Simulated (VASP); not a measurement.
A run of VASP 6.6.1 is set up as follows.

File INCAR:

```
SYSTEM = Si2Ge3
PREC = Accurate ; ENCUT = 500
EDIFF = 1E-6 ; ISMEAR = 0
SIGMA = 0.2 ; LREAL = .FALSE.
LASPH = .TRUE. ; NELM = 120
ALGO = Normal ; ISIF = 2
LWAVE = .FALSE. ; LCHARG = .FALSE.
GGA = PE ; NBANDS = 33
GGA_COMPAT = .FALSE.
```

KPOINTS

```
regular mesh
0
G
  4 4 4
  0 0 0
```

POSCAR

```
Si2Ge3
1.0
   -2.4618179884      2.4618179884      4.0787255839
    2.4618179884     -2.4618179884      4.0787255839
    2.4618179884      2.4618179884     -4.0787255839
Si Ge
2 3
Direct
    0.5000000000      0.0000000000      0.5000000000
    0.0000000000      0.5000000000      0.5000000000
    0.6605826842      0.6605826842      0.0000000000
    0.3394173158      0.3394173158      0.0000000000
    0.0000000000      0.0000000000      0.0000000000
```

Potentials or basis: VASP PAW PBE potentials, release 64 (Si, Ge_d).

The run is started by

```console
$ cat potpaw_PBE.64/Si/POTCAR potpaw_PBE.64/Ge_d/POTCAR > POTCAR
$ mpirun -np 1 vasp_std > vasp.out
```

(1) Estimate the band gap on the k mesh.

(2) What does it give for the pressure?

Answers

(1) zero (bands 25 and 26 overlap by 2.32 eV).

(2) 0.1 GPa.

Caveat: the k points lie up to 0.37 Å⁻¹ apart, too coarse for converged energies and pressures of a metal.

The PBE single point behind this (5 atoms in its input) took 39 s on one MPI rank of Intel Xeon (Emerald Rapids). The host was shared with other jobs, which can slow a run.
